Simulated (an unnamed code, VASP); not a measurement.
**Mg8H: VASP beside the unnamed code**

File INCAR:

```
PREC = Accurate
ENCUT = 600
EDIFF = 1E-7
ISMEAR = 0
SIGMA = 0.1
LREAL = False
LASPH = True
NELM = 60
ALGO = Normal
ISIF = 3
LWAVE = False
LCHARG = False
GGA = PE
IBRION = 2
NSW = 90
EDIFFG = -0.025
```

Contents of KPOINTS:

```
regular mesh
0
Gamma
  6 6 6
```

POSCAR

```
Mg8H
1.0
   -3.5420637774      3.5420637774      3.7462880793
    3.5420637774     -3.5420637774      3.7462880793
    3.5420637774      3.5420637774     -3.7462880793
Mg H
8 1
Direct
   -0.0287601853     -0.0074767022      0.0212834831
   -0.0010394582     -0.0271136110      0.5260741528
    0.0500436684      0.5287601853      0.0212834831
   -0.0287601853      0.4499563316      0.4787165169
    0.4468122363     -0.0271136110     -0.0260741528
    0.5271136110      0.0531877637      0.5260741528
    0.5271136110      0.5010394582     -0.0260741528
    0.5074767022      0.5287601853      0.4787165169
    0.1250000000      0.3750000000      0.2500000000
```

Input for the unnamed code:

```yaml
crystal:
  lattice:
    - [-3.5420637774, 3.5420637774, 3.7462880793]
    - [3.5420637774, -3.5420637774, 3.7462880793]
    - [3.5420637774, 3.5420637774, -3.7462880793]
  atoms:
    - { symbol: Mg, position: [-0.0287601853, -0.0074767022, 0.0212834831] }
    - { symbol: Mg, position: [-0.0010394582, -0.027113611, 0.5260741528] }
    - { symbol: Mg, position: [0.0500436684, 0.5287601853, 0.0212834831] }
    - { symbol: Mg, position: [-0.0287601853, 0.4499563316, 0.4787165169] }
    - { symbol: Mg, position: [0.4468122363, -0.027113611, -0.0260741528] }
    - { symbol: Mg, position: [0.527113611, 0.0531877637, 0.5260741528] }
    - { symbol: Mg, position: [0.527113611, 0.5010394582, -0.0260741528] }
    - { symbol: Mg, position: [0.5074767022, 0.5287601853, 0.4787165169] }
    - { symbol: H, position: [0.125, 0.375, 0.25] }
basis:
  ecutwfc: 420
kpoints:
  mp_grid: { grid: [6, 6, 6] }
hamiltonian:
  xc: pbe
scf:
  occupations: { method: gaussian, width: 0.1 }
output:
  forces: true
  stress: true
  eigenvalues: true
relax:
  adjacent_minimum: "off"
  f_tol: 0.025
  max_steps: 70
  cell: { stress_tol: 0.12 }
```

Alike in both runs: task relaxation of cell and atoms; functional PBE; k mesh 6 × 6 × 6; occupations gaussian, width 0.1 eV; no spin polarisation.

```csv
,VASP,unnamed code
version,VASP 6.6.1,unnamed code
potentials or method,"VASP PAW PBE potentials, release 64 (Mg, H)","scalar-relativistic, plane waves, PAW"
plane-wave cutoff (eV),600,420
valence electrons in the cell,17,81
```

```csv
,VASP,unnamed code,unnamed code less VASP
"gap on the k mesh at the Fermi level, each at its own relaxed structure (eV)",none,none,-
relaxed volume (Å³/atom),20.82,20.92,+0.098
relaxed length of the cell vector where the two differ most in proportion (Å),6.258,6.405,+0.1467
```

A gap of «none» marks a metal or a gap that the smearing closes. VASP's potentials hold 17 valence electrons a cell and the unnamed code's 81, so a difference there can come from the potentials and not from the codes.

Noted on VASP's run: too few bands were computed for a metal, which touches its energy and stress.

Run times:

- unnamed code: 152 s of wall time on 2 threads of an Arm Neoverse V1, started by `dft run input.yaml --threads 2 --pin off --max-ram 5120MiB --backend cpu --events-out ev --progress --plain --runs-dir out`.

Each time is that of a single run on a shared host, so it is rough. The unnamed code's time covers its whole relaxation, of 14 steps. The unnamed code was a development build.
